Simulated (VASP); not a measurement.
Al16HO24 (a cell with a defect), 41 atoms in the cell. The cell holds a defect, 41 atoms: a = 11.793 Å, b = 5.815 Å, c = 5.615 Å, α = 90.00°, β = 75.94°, γ = 90.00°. 

| Property | Result |
| --- | --- |
| Program | VASP 6.6.1 |
| Task | single point |
| Functional | PBE |
| Potentials or basis | VASP PAW PBE potentials, release 64 (Al, O, H) |
| Cutoff | 520 eV |
| k mesh | 1 × 3 × 3 |
| Occupations | fermi-dirac, width 0.05 eV |
| Spin | collinear spin |
| Dipole correction | no |
| Further INCAR settings | LREAL = Auto; ALGO = Normal; EDIFF = 1e-06; NBANDS = 126 |

Potentials or basis: VASP PAW PBE potentials, release 64 (Al, O, H).

Launch:

```sh
$ cat potpaw_PBE.64/Al/POTCAR potpaw_PBE.64/O/POTCAR potpaw_PBE.64/H/POTCAR > POTCAR
$ mpirun -np 1 vasp_std > vasp.out
```

Hardware: 1 thread of Oxide Virtual Turin-like Processor, on a shared host.

Question: How long does it take, and how much memory?

Answer: It took 21 min on 1 thread of Oxide Virtual Turin-like Processor (shared host), peak memory 0.7 GiB. Counts: scf iterations 15, k points 5.
